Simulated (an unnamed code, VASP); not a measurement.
# BO: VASP beside the unnamed code

```
CELL_PARAMETERS angstrom
2.40359 0.00000 0.00000
0.00000 2.40359 0.00000
0.00000 0.00000 2.40359
ATOMIC_POSITIONS crystal
B 0.50000 0.50000 0.50000
O 0.00000 0.00000 0.00000
```

Change from the starting cell: species swapped into the HgPd type (P4/mmm, No. 123).

Alike in both runs: functional PBE; k mesh 22 × 22 × 22; occupations gaussian, width 0.1 eV; no spin polarisation.

The unnamed code relaxed the structure, and its values are those at the end. VASP's run is a single point on that final structure, the one shown.

|  | VASP | unnamed code |
| --- | --- | --- |
| version | VASP 6.6.1 | unnamed code |
| potentials or method | VASP PAW PBE potentials, release 64 (B, O) | scalar-relativistic, plane waves, PAW |
| plane-wave cutoff (eV) | 600 | 420 |
| valence electrons in the cell | 9 | 9 |

```csv
,VASP,unnamed code,unnamed code less VASP
gap on the k mesh at the Fermi level (eV),none,none,-
pressure (GPa),-0.4,0.0,+0.38
```

A gap of «none» marks a metal or a gap that the smearing closes.

Time and hardware:

- unnamed code: 45 s of wall time on 1 thread of an Intel Xeon at 2.5 GHz (Skylake/Cascade Lake), started by `dft run input.yaml --threads 1 --pin off --max-ram 2560MiB --backend cpu --events-out ev --progress --plain --runs-dir out`.

Each time is that of a single run on a shared host, so it is rough. The unnamed code's time covers its whole relaxation, of 5 steps. The unnamed code was a development build. These times show the scale of the cost.
